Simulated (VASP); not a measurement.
# YbBi2BrF4 (P4/mmm) in VASP: single point with PBE+U

Aim: the single point of YbBi2BrF4 with PBE+U.

All numbers are computed with VASP 6.6.1; they aren't measurements. Logs are shortened: lines on timing, memory, paths and dates and some standing lists are left out, and cuts for length are marked.

### Step 1. The cell of the first run

It takes space group P4/mmm (No. 123, tetragonal). Conventional cell: a = 3.977 Å, b = 3.977 Å, c = 9.434 Å, α = 90.00°, β = 90.00°, γ = 90.00°. Within 4.8 Å of Br (site symmetry 4/mmm) lie 8 Bi at 3.55 Å and 8 F at 3.86 Å and 4 Br at 3.98 Å and 2 Yb at 4.72 Å. Within 3.0 Å of Bi (site symmetry 4mm) lie 4 F at 2.30 Å. Within 3.0 Å of F (site symmetry 2mm) lie 2 Bi at 2.30 Å and 2 Yb at 2.44 Å and 5 F at 2.81 Å. Yb (site symmetry 4/mmm) has 8 F at 2.44 Å within 3.2 Å.

### Step 2. Single point, PBE+U

Input file INCAR:

```
SYSTEM = YbBi2BrF4
  ALGO = Normal
  EDIFF = 1E-6
  ENCUT = 600
  GGA = PE
  GGA_COMPAT = .False.
  ISIF = 2
  ISMEAR = -1
  LASPH = .True.
  LCHARG = .False.
  LDAU = .True.
  LDAUJ = 0 0 0 0
  LDAUL = -1 -1 -1 3
  LDAUPRINT = 1
  LDAUTYPE = 2
  LDAUU = 0 0 0 5.51
  LMAXMIX = 6
  LREAL = .False.
  LWAVE = .False.
  NBANDS = 54
  NELM = 200
  PREC = Accurate
  SIGMA = 0.1
```

Input file KPOINTS:

```
k-points
0
Gamma
  6 6 3
  0 0 0
```

Input file POSCAR:

```
YbBi2BrF4
1.0
    3.9768980000      0.0000000000      0.0000000000
    0.0000000000      3.9768980000      0.0000000000
    0.0000000000      0.0000000000      9.4336240000
Br Bi F Yb
1 2 4 1
Direct
    0.0000000000      0.0000000000      0.5000000000
    0.5000000000      0.5000000000      0.7293000000
    0.5000000000      0.5000000000      0.2707000000
    0.5000000000      0.0000000000      0.8510000000
    0.0000000000      0.5000000000      0.8510000000
    0.5000000000      0.0000000000      0.1490000000
    0.0000000000      0.5000000000      0.1490000000
    0.0000000000      0.0000000000      0.0000000000
```

Potentials or basis: VASP PAW PBE potentials, release 64 (Br, Bi_d, F, Yb).

On the command line:

```sh
> cat potpaw_PBE.64/Br/POTCAR potpaw_PBE.64/Bi_d/POTCAR potpaw_PBE.64/F/POTCAR potpaw_PBE.64/Yb/POTCAR > POTCAR
> mpirun -np 1 vasp_std > vasp.out
```

OUTCAR:

```text
SYSTEM = YbBi2BrF4
   EDIFF = 1E-6
   ENCUT = 600
   GGA = PE
   ISIF = 2
   ISMEAR = -1
   LASPH = .True.
   LREAL = .False.
   NELM = 200
   PREC = Accurate

 ion  position               nearest neighbor table
   1  0.000  0.000  0.500-
   2  0.500  0.500  0.729-   4 2.30   5 2.30   4 2.30   5 2.30   8 3.80   8 3.80   8 3.80   8 3.80

   3  0.500  0.500  0.271-   6 2.30   7 2.30   6 2.30   7 2.30   8 3.80   8 3.80   8 3.80   8 3.80

   4  0.500  0.000  0.851-   2 2.30   2 2.30   8 2.44   8 2.44
   5  0.000  0.500  0.851-   2 2.30   2 2.30   8 2.44   8 2.44
   6  0.500  0.000  0.149-   3 2.30   3 2.30   8 2.44   8 2.44
   7  0.000  0.500  0.149-   3 2.30   3 2.30   8 2.44   8 2.44
   8  0.000  0.000  0.000-   4 2.44   5 2.44   6 2.44   7 2.44   5 2.44   7 2.44   4 2.44   6 2.44
                             2 3.80   3 3.80   2 3.80   3 3.80   2 3.80   3 3.80   2 3.80   3 3.80

  LATTYP: Found a simple tetragonal cell.
 ALAT       =     3.9768980000
 C/A-ratio  =     2.3721060988

  Lattice vectors:

 A1 = (   3.9768980000,   0.0000000000,   0.0000000000)
 A2 = (   0.0000000000,   3.9768980000,   0.0000000000)
 A3 = (   0.0000000000,   0.0000000000,   9.4336240000)

Analysis of symmetry for initial positions (statically):
=====================================================================
 Subroutine PRICEL returns:
 Original cell was already a primitive cell.

 Routine SETGRP: Setting up the symmetry group for a
 simple tetragonal supercell.

 Subroutine GETGRP returns: Found 16 space group operations
 (whereof 16 operations were pure point group operations)
 out of a pool of 16 trial point group operations.

The static configuration has the point symmetry D_4h.

Analysis of symmetry for dynamics (positions and initial velocities):
=====================================================================
 Subroutine PRICEL returns:
 Original cell was already a primitive cell.

 Routine SETGRP: Setting up the symmetry group for a
 simple tetragonal supercell.

 Subroutine GETGRP returns: Found 16 space group operations
 (whereof 16 operations were pure point group operations)
 out of a pool of 16 trial point group operations.

The dynamic configuration has the point symmetry D_4h.

 Subroutine INISYM returns: Found 16 space group operations
 (whereof 16 operations are pure point group operations),
 and found     1 'primitive' translations

----------------------------------------------------------------------------------------

                                     Primitive cell

  volume of cell :     149.1995

  direct lattice vectors                    reciprocal lattice vectors
     3.976898000  0.000000000  0.000000000     0.251452263  0.000000000  0.000000000
     0.000000000  3.976898000  0.000000000     0.000000000  0.251452263  0.000000000
     0.000000000  0.000000000  9.433624000     0.000000000  0.000000000  0.106003801

[... 113 lines left out ...]
  Thomas-Fermi vector in A             =   2.503197
   LORBIT       =      0    0 simple, 1 ext, 2 COOP (PROOUT), +10 PAW based schemes
 LDA+U is selected, type is set to LDAUTYPE =  2
   angular momentum for each species LDAUL =    -1   -1   -1    3
   U (eV)           for each species LDAUU =   0.0  0.0  0.0  5.5
   J (eV)           for each species LDAUJ =   0.0  0.0  0.0  0.0
   GGA     = PE    functional components
   LHFCALC =     F    Hartree Fock is set to
   AEXX    =    0.0000 exact exchange contribution
   IVDW    =     0    specifies the selected vdW correction
   LEPSILON=     F    determine dielectric tensor
   LRPA    =     F    only Hartree local field effects (RPA)
 non-spin polarized calculation
  energy-cutoff  :      600.00
  volume of cell :      149.20
 maximum number of plane-waves:      5016
 NGX is ok and might be reduce to    32

atom =   8  type =  4  l = 3

 onsite density matrix

spin component  1

  0.9927 -0.0000  0.0004 -0.0000  0.0000  0.0000  0.0000
 -0.0000  0.9929  0.0000  0.0000 -0.0000 -0.0000  0.0000
  0.0004  0.0000  0.9929  0.0000  0.0000 -0.0000 -0.0000
 -0.0000  0.0000  0.0000  0.9937 -0.0000 -0.0000 -0.0000
  0.0000 -0.0000  0.0000 -0.0000  0.9929  0.0000 -0.0004
  0.0000 -0.0000 -0.0000 -0.0000  0.0000  1.0029 -0.0000
  0.0000  0.0000 -0.0000 -0.0000 -0.0004 -0.0000  0.9927

spin component  2

  0.9927 -0.0000  0.0004 -0.0000  0.0000  0.0000  0.0000
 -0.0000  0.9929  0.0000  0.0000 -0.0000 -0.0000  0.0000
  0.0004  0.0000  0.9929  0.0000  0.0000 -0.0000 -0.0000
 -0.0000  0.0000  0.0000  0.9937 -0.0000 -0.0000 -0.0000
  0.0000 -0.0000  0.0000 -0.0000  0.9929  0.0000 -0.0004
  0.0000 -0.0000 -0.0000 -0.0000  0.0000  1.0029 -0.0000
  0.0000  0.0000 -0.0000 -0.0000 -0.0004 -0.0000  0.9927

 occupancies and eigenvectors

  o =  0.9923  v =  0.0000  0.0000 -0.0000  0.0000 -0.6211  0.0000 -0.7837  0.0000  0.0000  0.0000  0.0000  0.0000  0.0000  0.0000      0.0000  0.0000  0.0000  0.0000  0.0000  0.0000  0.0000  0.0000  0.0000  0.0000  0.0000  0.0000  0.0000  0.0000
  o =  0.9923  v =  0.0000  0.0000  0.0000  0.0000  0.0000  0.0000  0.0000  0.0000  0.0000 -0.0000  0.0000 -0.6211  0.0000 -0.7837      0.0000  0.0000  0.0000  0.0000  0.0000  0.0000  0.0000  0.0000  0.0000  0.0000  0.0000  0.0000  0.0000  0.0000
  o =  0.9923  v =  0.0000  0.0000  0.0000  0.0000  0.0000  0.0000  0.0000  0.7837 -0.0000 -0.6211  0.0000  0.0000 -0.0000  0.0000      0.0000  0.0000  0.0000  0.0000  0.0000  0.0000  0.0000  0.0000  0.0000  0.0000  0.0000  0.0000  0.0000  0.0000
  o =  0.9923  v =  0.7837 -0.0000 -0.6211  0.0000  0.0000 -0.0000  0.0000  0.0000  0.0000  0.0000  0.0000  0.0000  0.0000  0.0000      0.0000  0.0000  0.0000  0.0000  0.0000  0.0000  0.0000  0.0000  0.0000  0.0000  0.0000  0.0000  0.0000  0.0000
  o =  0.9929  v =  0.0000  1.0000  0.0000  0.0000  0.0000  0.0000  0.0000  0.0000  0.0000  0.0000  0.0000  0.0000  0.0000  0.0000      0.0000  0.0000  0.0000  0.0000  0.0000  0.0000  0.0000  0.0000  0.0000  0.0000  0.0000  0.0000  0.0000  0.0000
  o =  0.9929  v =  0.0000  0.0000  0.0000  0.0000  0.0000  0.0000  0.0000  0.0000  1.0000  0.0000  0.0000  0.0000  0.0000  0.0000      0.0000  0.0000  0.0000  0.0000  0.0000  0.0000  0.0000  0.0000  0.0000  0.0000  0.0000  0.0000  0.0000  0.0000
  o =  0.9932  v = -0.0000 -0.0000 -0.0000 -0.0000  0.7837 -0.0000 -0.6211  0.0000  0.0000  0.0000  0.0000  0.0000  0.0000  0.0000      0.0000  0.0000  0.0000  0.0000  0.0000  0.0000  0.0000  0.0000  0.0000  0.0000  0.0000  0.0000  0.0000  0.0000
  o =  0.9932  v =  0.0000  0.0000  0.0000  0.0000  0.0000  0.0000  0.0000 -0.0000 -0.0000 -0.0000 -0.0000  0.7837 -0.0000 -0.6211      0.0000  0.0000  0.0000  0.0000  0.0000  0.0000  0.0000  0.0000  0.0000  0.0000  0.0000  0.0000  0.0000  0.0000
  o =  0.9932  v =  0.0000  0.0000  0.0000  0.0000  0.0000  0.0000  0.0000 -0.6211  0.0000 -0.7837 -0.0000 -0.0000 -0.0000  0.0000      0.0000  0.0000  0.0000  0.0000  0.0000  0.0000  0.0000  0.0000  0.0000  0.0000  0.0000  0.0000  0.0000  0.0000
  o =  0.9932  v = -0.6211  0.0000 -0.7837 -0.0000 -0.0000 -0.0000  0.0000  0.0000  0.0000  0.0000  0.0000  0.0000  0.0000  0.0000      0.0000  0.0000  0.0000  0.0000  0.0000  0.0000  0.0000  0.0000  0.0000  0.0000  0.0000  0.0000  0.0000  0.0000
  o =  0.9937  v =  0.0000  0.0000 -0.0000 -1.0000 -0.0000 -0.0000  0.0000  0.0000  0.0000  0.0000  0.0000  0.0000  0.0000  0.0000      0.0000  0.0000  0.0000  0.0000  0.0000  0.0000  0.0000  0.0000  0.0000  0.0000  0.0000  0.0000  0.0000  0.0000
  o =  0.9937  v =  0.0000  0.0000  0.0000  0.0000  0.0000  0.0000  0.0000  0.0000  0.0000 -0.0000 -1.0000 -0.0000 -0.0000  0.0000      0.0000  0.0000  0.0000  0.0000  0.0000  0.0000  0.0000  0.0000  0.0000  0.0000  0.0000  0.0000  0.0000  0.0000
  o =  1.0029  v =  0.0000  0.0000  0.0000  0.0000  0.0000  0.0000  0.0000 -0.0000  0.0000  0.0000  0.0000 -0.0000 -1.0000 -0.0000      0.0000  0.0000  0.0000  0.0000  0.0000  0.0000  0.0000  0.0000  0.0000  0.0000  0.0000  0.0000  0.0000  0.0000
  o =  1.0029  v = -0.0000  0.0000  0.0000  0.0000 -0.0000 -1.0000 -0.0000  0.0000  0.0000  0.0000  0.0000  0.0000  0.0000  0.0000      0.0000  0.0000  0.0000  0.0000  0.0000  0.0000  0.0000  0.0000  0.0000  0.0000  0.0000  0.0000  0.0000  0.0000

 number of electron      89.0000000 magnetization

 Free energy of the ion-electron system (eV)
  ---------------------------------------------------
  ext. energy  EPLUGINS =         0.00000000
  ---------------------------------------------------
  free energy    TOTEN  =       -33.14874527 eV

  energy without entropy =      -33.01111749  energy(sigma->0) =      -33.07993138

 E-fermi :   6.1529     XC(G=0): -10.0702

 val. band max:        6.0822891050   @ k =   0.1667   0.1667   0.3333
 cond. band min:       6.1681658629   @ k =   0.5000   0.3333   0.0000
 fundamental gap:      0.0858767579
 Fermi energy:         6.1528669335

 k-point     1 :       0.0000    0.0000    0.0000
  band No.  band energies     occupation
      1     -44.9106      2.00000
      2     -21.1009      2.00000
      3     -20.9479      2.00000
      4     -20.6321      2.00000
      5     -20.5451      2.00000
      6     -18.3462      2.00000
[... 1129 lines left out ...]
     53      11.4991      0.00000
     54      11.4991      0.00000

------------------------ aborting loop because EDIFF is reached ----------------------------------------

  FORCE on cell =-STRESS in cart. coord.  units (eV):
  Direction    XX          YY          ZZ          XY          YZ          ZX
  --------------------------------------------------------------------------------------
  -------------------------------------------------------------------------------------
  Total       13.5502259     13.5502259      7.1664138      0.0000000      0.0000000      0.0000000
  in kB      145.5089317    145.5089317     76.9564448      0.0000000      0.0000000      0.0000000
  external PRESSURE =     122.6581027 kB  Pullay stress =       0.0000000 kB

 VOLUME and BASIS-vectors are now :
 -----------------------------------------------------------------------------
  energy-cutoff  :      600.00
  volume of cell :      149.20
      direct lattice vectors                 reciprocal lattice vectors
     3.976898000  0.000000000  0.000000000     0.251452263  0.000000000  0.000000000
     0.000000000  3.976898000  0.000000000     0.000000000  0.251452263  0.000000000
     0.000000000  0.000000000  9.433624000     0.000000000  0.000000000  0.106003801

 POSITION                                       TOTAL-FORCE (eV/Angst)
 -----------------------------------------------------------------------------------
      0.00000      0.00000      4.71681        -0.000000      0.000000     -0.000000
      1.98845      1.98845      6.87994        -0.000000     -0.000000     -3.814693
      1.98845      1.98845      2.55368        -0.000000      0.000000      3.814693
      1.98845      0.00000      8.02801        -0.000000      0.000000      1.409693
      0.00000      1.98845      8.02801        -0.000000      0.000000      1.409693
      1.98845      0.00000      1.40561         0.000000      0.000000     -1.409693
      0.00000      1.98845      1.40561         0.000000     -0.000000     -1.409693
      0.00000      0.00000      0.00000        -0.000000      0.000000     -0.000000
 -----------------------------------------------------------------------------------
    total drift:                                0.000000      0.000000      0.000000

  FREE ENERGIE OF THE ION-ELECTRON SYSTEM (eV)
  ---------------------------------------------------
  free  energy   TOTEN  =       -33.1487452729 eV

  energy  without entropy=      -33.0111174896  energy(sigma->0) =      -33.07993138
```

It took 7.3 min on 1 thread of Intel Xeon 8481C, shared host; peak memory 0.41 GiB.

What came out:

- Free energy: -33.1487 eV
- Pressure: 12.3 GPa
- Largest force: 3.815 eV/Å
- Band gap on the k mesh: zero (an odd number of electrons rules out a gap without spin polarisation)

Forces on the atoms (eV/Å):
```
Br   0.000  0.000  0.000
Bi   0.000  0.000 -3.815
Bi   0.000  0.000  3.815
F    0.000  0.000  1.410
F    0.000  0.000  1.410
F    0.000  0.000 -1.410
F    0.000  0.000 -1.410
Yb   0.000  0.000  0.000
```

Stress tensor (GPa, compression positive):
```
14.55  0.00  0.00
 0.00 14.55  0.00
 0.00  0.00  7.70
```

Levels at points of the mesh, in eV from the Fermi level:
```
           k point  band 40  band 41  band 42  band 43  band 44  band 45  band 46  band 47  band 48  band 49
(0.00, 0.00, 0.00)    -1.41    -1.39    -1.38    -1.38    -1.38     0.37     1.70     1.70     2.30     2.30
(0.50, 0.00, 0.00)    -1.41    -1.41    -1.38    -1.37    -0.96     0.53     0.82     1.02     1.85     2.28
(0.50, 0.50, 0.00)    -1.41    -1.41    -1.40    -1.34    -0.51    -0.51     0.57     0.69     0.69     1.75
```

Eigenvalues of the final occupation matrices:
```tsv
site	spin	trace	eigenvalues
site 8 f	1	6.96	0.99 0.99 0.99 0.99 0.99 0.99 1.00
site 8 f	2	6.96	0.99 0.99 0.99 0.99 0.99 0.99 1.00
```

Caveat: the stress differs along the axes, from 8 to 15 GPa; spin-orbit coupling is left out, which moves the levels of the heavy elements; an odd number of electrons without spin polarisation forces a metal; a magnetic or distorted state may lie lower; U without spin polarisation on a metal has little footing. Spin polarisation is off, so any magnetic state and its effect on volume and gap are missing.

The gap in the log of VASP goes by the Fermi energy; the results here count the filled bands.